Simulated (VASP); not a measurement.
# CoSi (rocksalt type) (Fm-3m) in VASP: a series of runs

The runs below take CoSi (rocksalt type) through relaxation of cell and atoms, with PBE.

All numbers are computed with VASP 6.6.1; they aren't measurements. Logs are shortened: lines on timing, memory, paths and dates and some standing lists are left out, and cuts for length are marked.

## 1. The cell of the first run

It takes space group Fm-3m (No. 225, cubic). Conventional cell: a = 4.293 Å, b = 4.293 Å, c = 4.293 Å, α = 90.00°, β = 90.00°, γ = 90.00°. Co (site symmetry m-3m) has 6 Si at 2.15 Å within 2.8 Å. Si (site symmetry m-3m) has 6 Co at 2.15 Å within 2.8 Å.

## 2. Relaxation of cell and atoms, PBE, target pressure 68 GPa, at which the enthalpy is minimised

INCAR

```
PREC = Accurate ; ENCUT = 600
EDIFF = 1E-6 ; ISMEAR = -1
SIGMA = 0.08 ; LREAL = False
LASPH = True ; NELM = 100
ALGO = Normal ; ISIF = 3
LWAVE = False ; LCHARG = False
GGA = PE ; IBRION = 2
NSW = 60 ; EDIFFG = -0.005
PSTRESS = 680.0
```

KPOINTS

```
Automatic mesh
0
Gamma
  16 16 16
```

POSCAR

```
CoSi
1.0
    0.0000000000      2.1464766656      2.1464766656
    2.1464766656      0.0000000000      2.1464766656
    2.1464766656      2.1464766656      0.0000000000
Co Si
1 1
Direct
    0.0000000000      0.0000000000      0.0000000000
    0.5000000000      0.5000000000      0.5000000000
```

Potentials or basis: VASP PAW PBE potentials, release 64 (Co, Si).

On the command line:

```console
$ cat potpaw_PBE.64/Co/POTCAR potpaw_PBE.64/Si/POTCAR > POTCAR
$ mpirun -np 1 vasp_std > vasp.out
```

OUTCAR:

```text
PREC = Accurate
   ENCUT = 600
   EDIFF = 1E-6
   ISMEAR = -1
   LREAL = False
   LASPH = True
   NELM = 100
   ISIF = 3
   GGA = PE
   IBRION = 2
   NSW = 60
   EDIFFG = -0.005
   PSTRESS = 680.0

 ion  position               nearest neighbor table
   1  0.000  0.000  0.000-   2 2.15   2 2.15   2 2.15   2 2.15   2 2.15   2 2.15
   2  0.500  0.500  0.500-   1 2.15   1 2.15   1 2.15   1 2.15   1 2.15   1 2.15

  LATTYP: Found a face centered cubic cell.
 ALAT       =     4.2929533312

  Lattice vectors:

 A1 = (   0.0000000000,   2.1464766656,   2.1464766656)
 A2 = (   2.1464766656,   0.0000000000,   2.1464766656)
 A3 = (   2.1464766656,   2.1464766656,   0.0000000000)

Analysis of symmetry for initial positions (statically):
=====================================================================
 Subroutine PRICEL returns:
 Original cell was already a primitive cell.

 Routine SETGRP: Setting up the symmetry group for a
 face centered cubic supercell.

 Subroutine GETGRP returns: Found 48 space group operations
 (whereof 48 operations were pure point group operations)
 out of a pool of 48 trial point group operations.

The static configuration has the point symmetry O_h .

Analysis of symmetry for dynamics (positions and initial velocities):
=====================================================================
 Subroutine PRICEL returns:
 Original cell was already a primitive cell.

 Routine SETGRP: Setting up the symmetry group for a
 face centered cubic supercell.

 Subroutine GETGRP returns: Found 48 space group operations
 (whereof 48 operations were pure point group operations)
 out of a pool of 48 trial point group operations.

The dynamic configuration has the point symmetry O_h .

 Subroutine INISYM returns: Found 48 space group operations
 (whereof 48 operations are pure point group operations),
 and found     1 'primitive' translations

----------------------------------------------------------------------------------------

                                     Primitive cell

  volume of cell :      19.7792

  direct lattice vectors                    reciprocal lattice vectors
     0.000000000  2.146476666  2.146476666    -0.232939872  0.232939872  0.232939872
     2.146476666  0.000000000  2.146476666     0.232939872 -0.232939872  0.232939872
     2.146476666  2.146476666  0.000000000     0.232939872  0.232939872 -0.232939872

  length of vectors
     3.035576412  3.035576412  3.035576412     0.403463694  0.403463694  0.403463694

  position of ions in fractional coordinates (direct lattice)
     0.000000000  0.000000000  0.000000000
     0.500000000  0.500000000  0.500000000

  ion indices of the primitive-cell ions
   primitive index   ion index
                 1           1
                 2           2

----------------------------------------------------------------------------------------

 KPOINTS: Automatic mesh

Automatic generation of k-mesh.
 Grid dimensions read from file:
 generate k-points for:   16   16   16

 Generating k-lattice:

  Cartesian coordinates                     Fractional coordinates (reciprocal lattice)
    -0.014558742  0.014558742  0.014558742     0.062500000  0.000000000  0.000000000
     0.014558742 -0.014558742  0.014558742     0.000000000  0.062500000  0.000000000
     0.014558742  0.014558742 -0.014558742     0.000000000  0.000000000  0.062500000

  Length of vectors
     0.025216481  0.025216481  0.025216481

  Shift w.r.t. Gamma in fractional coordinates (k-lattice)
     0.000000000  0.000000000  0.000000000

 Subroutine IBZKPT returns following result:
 ===========================================

 Found    145 irreducible k-points:

 Following reciprocal coordinates:
            Coordinates               Weight
  0.000000  0.000000  0.000000      1.000000
  0.062500  0.000000  0.000000      8.000000
  0.125000  0.000000  0.000000      8.000000
  0.187500  0.000000  0.000000      8.000000
  0.250000  0.000000  0.000000      8.000000
  0.312500  0.000000  0.000000      8.000000
[... 16 lines left out ...]
 -0.125000  0.062500  0.000000     24.000000
 -0.062500  0.062500  0.000000     12.000000
 [... further k-points ...]
   k-points           NKPTS =    145   k-points in BZ     NKDIM =    145   number of bands    NBANDS=     10
   number of dos      NEDOS =    301   number of ions     NIONS =      2
   total plane-waves  NPLWV =  13824
   dimension x,y,z NGX =    24 NGY =   24 NGZ =   24
   dimension x,y,z NGXF=    48 NGYF=   48 NGZF=   48
   ions per type =               1   1
   NGX,Y,Z   is equivalent  to a cutoff of  13.14, 13.14, 13.14 a.u.
   NGXF,Y,Z  is equivalent  to a cutoff of  26.29, 26.29, 26.29 a.u.
 SYSTEM =  unknown system
   PREC   = accura    normal or accurate (medium, high low for compatibility)
   ISTART =      0    job   : 0-new  1-cont  2-samecut
   ICHARG =      2    charge: 1-file 2-atom 10-const
   ISPIN  =      1    spin polarized calculation?
   LNONCOLLINEAR =      F non collinear calculations
   LSORBIT =      F    spin-orbit coupling
   LASPH  =      T    aspherical Exc in radial PAW
   ENCUT  =  600.0 eV  44.10 Ry    6.64 a.u.   6.06  6.06  6.06*2*pi/ulx,y,z
   NELM   =    100;   NELMIN=  2; NELMDL= -5     # of ELM steps
   EDIFF  = 0.1E-05   stopping-criterion for ELM
   LREAL  =      F    real-space projection
   EDIFFG = -.5E-02   stopping-criterion for IOM
   NSW    =     60    number of steps for IOM
   IBRION =      2    ionic relax: 0-MD 1-quasi-New 2-CG
   NFREE  =      1    steps in history (QN), initial steepest desc. (CG)
   ISIF   =      3    stress and relaxation
   ISYM   =      2    0-nonsym 1-usesym 2-fastsym
   POTIM  = 0.5000    time-step for ionic-motion
   TEBEG  =    0.0;   TEEND  =   0.0 temperature during run
   PSTRESS=  680.0 pullay stress
   NELECT =      13.0000    total number of electrons
   NUPDOWN=      -1.0000    fix difference up-down
   EMIN   =  10.00;   EMAX   =-10.00  energy-range for DOS
   EFERMI =   0.00;   METHOD = LEGACY
   ISMEAR =    -1;   SIGMA  =   0.08  broadening in eV -4-tet -1-fermi 0-gaus
   EFERMI_NEDOS =   21; number of points for ismear=-14 and -15
   IALGO  =     38    algorithm
   IMIX   =      4    mixing-type and parameters
     AMIX     =   0.40;   BMIX     =  1.00
     AMIX_MAG =   1.60;   BMIX_MAG =  1.00
  volume/ion in A,a.u.               =       9.89        66.74
  Fermi-wavevector in a.u.,A,eV,Ry     =   1.423376  2.689791 27.565411  2.026001
  Thomas-Fermi vector in A             =   2.543981
   LORBIT       =      0    0 simple, 1 ext, 2 COOP (PROOUT), +10 PAW based schemes
   GGA     = PE    functional components
   LHFCALC =     F    Hartree Fock is set to
   AEXX    =    0.0000 exact exchange contribution
   IVDW    =     0    specifies the selected vdW correction
   LEPSILON=     F    determine dielectric tensor
   LRPA    =     F    only Hartree local field effects (RPA)
 conjugate gradient relaxation of ions
 non-spin polarized calculation
  energy-cutoff  :      600.00
  volume of cell :       19.78
 maximum number of plane-waves:       684
   NGX = 13   NGY = 13   NGZ = 13

--------------------------------------- Ionic step        1  -------------------------------------------

 number of electron      13.0000006 magnetization

 Free energy of the ion-electron system (eV)
  ---------------------------------------------------
  ext. energy  EPLUGINS =         0.00000000
  ---------------------------------------------------
  free energy    TOTEN  =       -11.33741909 eV

  energy without entropy =      -11.31569553  energy(sigma->0) =      -11.32655731

------------------------ aborting loop because EDIFF is reached ----------------------------------------

  FORCE on cell =-STRESS in cart. coord.  units (eV):
  Direction    XX          YY          ZZ          XY          YZ          ZX
  --------------------------------------------------------------------------------------
  -------------------------------------------------------------------------------------
  Total        8.4856529      8.4856529      8.4856529     -0.0000000     -0.0000000      0.0000000
  in kB      687.3648771    687.3648771    687.3648771     -0.0000000     -0.0000000      0.0000000
  external PRESSURE =       7.3648771 kB  Pullay stress =     680.0000000 kB
[... 61 lines left out ...]
  enthalpy is  TOTEN    =        -2.9422076611 eV   P V=        8.4500855631

--------------------------------------- Ionic step        3  -------------------------------------------

 number of electron      13.0000006 magnetization

 Free energy of the ion-electron system (eV)
  ---------------------------------------------------
  ext. energy  EPLUGINS =         0.00000000
  ---------------------------------------------------
  free energy    TOTEN  =       -11.35374033 eV

  energy without entropy =      -11.33195858  energy(sigma->0) =      -11.34284946

 E-fermi :  13.7020     XC(G=0): -13.2678

 val. band max:       13.6971948835   @ k =  -0.4375   0.5000   0.0625
 cond. band min:      13.7028793613   @ k =  -0.2500   0.4375   0.1875
 fundamental gap:      0.0056844778
 Fermi energy:        13.7019766499

 k-point     1 :       0.0000    0.0000    0.0000
  band No.  band energies     occupation
      1      -0.6046      2.00000
      2      10.7357      2.00000
      3      10.7357      2.00000
      4      10.7357      2.00000
      5      10.9655      2.00000
      6      10.9655      2.00000
      7      19.3728      0.00000
      8      19.3728      0.00000
      9      19.3728      0.00000
     10      25.6138      0.00000
[... 287 lines left out ...]
 k-point    24 :      -0.0625    0.0625    0.0000
  band No.  band energies     occupation
      1      -0.3475      2.00000
      2      10.5448      2.00000
      3      10.6914      2.00000
      4      10.7945      2.00000
      5      10.8222      2.00000
      6      11.0160      2.00000
      7      18.6270      0.00000
      8      18.9651      0.00000
      9      19.8402      0.00000
     10      24.2224      0.00000

 [... further k-points ...]
[... 5 lines left out ...]
  --------------------------------------------------------------------------------------
  -------------------------------------------------------------------------------------
  Total        8.4196031      8.4196031      8.4196031      0.0000000     -0.0000000     -0.0000000
  in kB      680.6987764    680.6987764    680.6987764      0.0000000     -0.0000000     -0.0000000
  external PRESSURE =       0.6987764 kB  Pullay stress =     680.0000000 kB
[... 17 lines left out ...]
  FREE ENERGIE OF THE ION-ELECTRON SYSTEM (eV)
  ---------------------------------------------------
  free  energy   TOTEN  =       -11.3537403313 eV

  energy  without entropy=      -11.3319585793  energy(sigma->0) =      -11.34284946

  enthalpy is  TOTEN    =        -2.9427804867 eV   P V=        8.4109598446

 reached required accuracy - stopping structural energy minimisation
```

Wall time 55 s (1 thread of Intel Xeon Platinum 8175M at 2.50GHz (Skylake/Cascade Lake), shared host); peak memory 0.17 GiB.

Results:

| Item | Value |
| --- | --- |
| Free energy | -11.3537 eV |
| Relaxed volume | 9.91 Å³/atom |
| Relaxed cell | a = 3.038 Å, b = 3.038 Å, c = 3.038 Å, α = 60.00°, β = 60.00°, γ = 60.00° |
| Space group after relaxing (to 0.1 Å) | Fm-3m (No. 225) |
| Energy change on relaxing (the run minimises the enthalpy) | -8.2 meV/atom |
| Ionic steps | 3 |
| Pressure after relaxing | 68.1 GPa |
| Band gap on the k mesh | zero (an odd number of electrons rules out a gap without spin polarisation) |

The path:
| step | energy change (eV) | largest force (eV/Å) | pressure (GPa) | volume (Å³) |
| --- | --- | --- | --- | --- |
| 1 | 0.0000 | 0.0000 | 68.74 | 19.78 |
| 2 | -0.0549 | 0.0000 | 65.97 | 19.91 |
| 3 | -0.0163 | 0.0000 | 68.07 | 19.82 |

Final structure:
```
Co Si
1.0
     0.00000    2.14786    2.14786
     2.14786    0.00000    2.14786
     2.14786    2.14786    0.00000
Co Si
1 1
Direct
  0.00000 0.00000 0.00000
  0.50000 0.50000 0.50000
```

Caveat: the cell is relaxed towards a set pressure, so the run minimises the enthalpy, not the energy; the run has no spin polarisation. Spin polarisation is off, so any magnetic state and its effect on volume and gap are missing.

## 3. Relaxation of cell and atoms, PBE, target pressure 68 GPa, at which the enthalpy is minimised

INCAR

```
SYSTEM = CoSi
  PREC = Accurate
  ENCUT = 600
  EDIFF = 1E-6
  ISMEAR = -1
  SIGMA = 0.08
  LREAL = .False.
  LASPH = .True.
  NELM = 80
  ALGO = Normal
  ISIF = 3
  LWAVE = .False.
  LCHARG = .False.
  GGA = PE
  IBRION = 2
  NSW = 32
  EDIFFG = -0.005
  PSTRESS = 680.0
```

KPOINTS

```
regular mesh
0
Gamma
  16 16 16
  0 0 0
```

POSCAR

```
CoSi
1.0
    0.0000000000      2.1471279612      2.1471279612
    2.1471279612      0.0000000000      2.1471279612
    2.1471279612      2.1471279612      0.0000000000
Co Si
1 1
Direct
    0.0000000000      0.0000000000      0.0000000000
    0.5000000000      0.5000000000      0.5000000000
```

Potentials or basis: VASP PAW PBE potentials, release 64 (Co, Si).

On the command line:

```console
$ cat potpaw_PBE.64/Co/POTCAR potpaw_PBE.64/Si/POTCAR > POTCAR
$ mpirun -np 1 vasp_std > vasp.out
```

Wall time 62 s (1 thread of Intel Xeon Platinum 8175M at 2.50GHz (Skylake/Cascade Lake), shared host); peak memory 0.17 GiB.

The run converged. Its results:

| Quantity | Value |
| --- | --- |
| Free energy | -11.3526 eV |
| Relaxed volume | 9.91 Å³/atom |
| Relaxed cell | a = 3.037 Å, b = 3.037 Å, c = 3.037 Å, α = 60.00°, β = 60.00°, γ = 60.00° |
| Space group after relaxing (to 0.1 Å) | Fm-3m (No. 225) |
| Energy change on relaxing (the run minimises the enthalpy) | -3.7 meV/atom |
| Ionic steps | 3 |
| Pressure after relaxing | 68.0 GPa |
| Band gap on the k mesh | zero (an odd number of electrons rules out a gap without spin polarisation) |

Step by step:
| step | energy change (eV) | largest force (eV/Å) | pressure (GPa) | volume (Å³) |
| --- | --- | --- | --- | --- |
| 1 | 0.0000 | 0.0000 | 68.35 | 19.80 |
| 2 | -0.0261 | 0.0000 | 67.20 | 19.86 |
| 3 | -0.0074 | 0.0000 | 67.99 | 19.81 |

Final structure:
```yaml
crystal:
  lattice:
    - [0.00000, 2.14776, 2.14776]
    - [2.14776, 0.00000, 2.14776]
    - [2.14776, 2.14776, 0.00000]
  atoms:
    - { symbol: Co, position: [0.00000, 0.00000, 0.00000] }
    - { symbol: Si, position: [0.50000, 0.50000, 0.50000] }
```

Levels at points of the mesh, in eV from the Fermi level:
```csv
k point,band 3,band 4,band 5,band 6,band 7,band 8,band 9,band 10
"(0.00, 0.00, 0.00)",-2.97,-2.97,-2.74,-2.74,5.67,5.67,5.67,11.91
"(0.50, 0.00, 0.00)",-4.07,-4.07,-1.39,-1.39,-0.31,7.26,7.26,7.78
"(0.50, 0.50, 0.00)",-4.70,-2.06,-1.05,-1.05,0.01,0.01,0.36,6.94
```

Caveat: the cell is relaxed towards a set pressure, so the run minimises the enthalpy, not the energy; the run has no spin polarisation.

## 4. Relaxation of cell and atoms, PBE

This run uses another cell than the first one, of 12.05 Å³/atom.

INCAR

```
SYSTEM = CoSi
  ALGO = Normal
  EDIFF = 1E-6
  EDIFFG = -0.005
  ENCUT = 600
  GGA = PE
  IBRION = 2
  ISIF = 3
  ISMEAR = -1
  LASPH = .TRUE.
  LCHARG = .FALSE.
  LREAL = .FALSE.
  LWAVE = .FALSE.
  NELM = 60
  NSW = 60
  PREC = Accurate
  SIGMA = 0.08
```

KPOINTS

```
k-points
0
G
  15 15 15
  0 0 0
```

POSCAR

```
CoSi
1.0
    0.0000000000      2.2923918786      2.2923918786
    2.2923918786      0.0000000000      2.2923918786
    2.2923918786      2.2923918786      0.0000000000
Co Si
1 1
Direct
    0.0000000000      0.0000000000      0.0000000000
    0.5000000000      0.5000000000      0.5000000000
```

On the command line:

```console
$ cat potpaw_PBE.64/Co/POTCAR potpaw_PBE.64/Si/POTCAR > POTCAR
$ mpirun -np 1 vasp_std > vasp.out
```

Wall time 3.4 min (1 thread of Intel Xeon Platinum 8175M at 2.50GHz (Skylake/Cascade Lake), shared host); peak memory 0.2 GiB.

The run converged. Its results:

| Quantity | Value |
| --- | --- |
| Free energy | -12.2977 eV |
| Relaxed volume | 12.67 Å³/atom |
| Relaxed cell | a = 3.297 Å, b = 3.297 Å, c = 3.297 Å, α = 60.00°, β = 60.00°, γ = 60.00° |
| Space group after relaxing (to 0.1 Å) | Fm-3m (No. 225) |
| Energy gained by relaxing | 17.1 meV/atom |
| Ionic steps | 6 |
| Pressure after relaxing | 0.0 GPa |
| Band gap on the k mesh | zero (an odd number of electrons rules out a gap without spin polarisation) |

Step by step:
```
step  energy change (eV)  largest force (eV/Å)  pressure (GPa)  volume (Å³)
   1              0.0000                0.0000            9.16        24.09
   2             -0.0068                0.0000           -6.88        26.58
   3             -0.0342                0.0000            0.20        25.36
   4             -0.0342                0.0000           -0.21        25.39
   5             -0.0342                0.0000            0.09        25.33
   6             -0.0342                0.0000            0.04        25.35
```

Final structure:
```
Co Si
1.0
     0.00000    2.33145    2.33145
     2.33145    0.00000    2.33145
     2.33145    2.33145    0.00000
Co Si
1 1
Direct
  0.00000 0.00000 0.00000
  0.50000 0.50000 0.50000
```

Levels at points of the mesh, in eV from the Fermi level:
```tsv
k point	band 4	band 5	band 6	band 7	band 8	band 9
(0.00, 0.00, 0.00)	-1.90	-1.82	-1.82	4.39	4.39	4.39
```

Caveat: the run has no spin polarisation.
